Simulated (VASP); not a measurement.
A run of VASP 6.6.1 is set up as follows.

The input INCAR:

```
PREC = Accurate
ENCUT = 700
EDIFF = 1E-6
ISMEAR = 0
SIGMA = 0.05
LREAL = F
LASPH = T
NELM = 200
ALGO = Normal
ISIF = 2
LWAVE = F
LCHARG = F
ISPIN = 2
MAGMOM = 1.87 0 0
LORBIT = 11
LMAXMIX = 4
GGA = PS
NBANDS = 24
GGA_COMPAT = F
```

KPOINTS

```
regular mesh
0
Gamma
  12 12 6
```

Contents of POSCAR:

```
CrO2
1.0
    2.8556714723      0.0000000000      0.0000000000
   -1.4278357361      2.4730840399      0.0000000000
    0.0000000000      0.0000000000      4.7779475610
Cr O
1 2
Direct
    0.0000000000      0.0000000000      0.0000000000
    0.3333333333      0.6666666667      0.1977951062
    0.6666666667      0.3333333333      0.8022048938
```

Potentials or basis: VASP PAW PBE potentials, release 64 (Cr_sv, O).

Launch:

```sh
$ cat potpaw_PBE.64/Cr_sv/POTCAR potpaw_PBE.64/O/POTCAR > POTCAR
$ mpirun -np 1 vasp_std > vasp.out
```

Q: What does it give for the net moment?

A: 2.00 μB per cell.

Q: Predict the pressure.

A: -0.2 GPa.

Q: Predict the band gap on the k mesh.

A: Zero (filled and empty bands overlap).

Q: Predict the site moments.

A: Cr +1.90; O -0.04 μB.

Forces on the atoms (eV/Å):
```
Cr   0.000  0.000  0.000
O    0.000  0.000 -0.019
O    0.000  0.000  0.019
```

Caveat: the PAW data sets were made with another functional, which shifts forces and pressure a little; a cell with one magnetic atom can't hold antiferromagnetic order, which such compounds often take; semilocal functionals often make such compounds metallic where correlation or magnetic order opens a gap, which also shifts bond lengths. With open d or f shells a metallic result of PBEsol can be an artefact of self-interaction; +U or a hybrid may open a gap.

The PBEsol single point behind this (3 atoms in its input) needed 9.8 min of wall time on one MPI rank of Intel Xeon Platinum 8259CL (Skylake/Cascade Lake). The host was shared, so the time is rough.
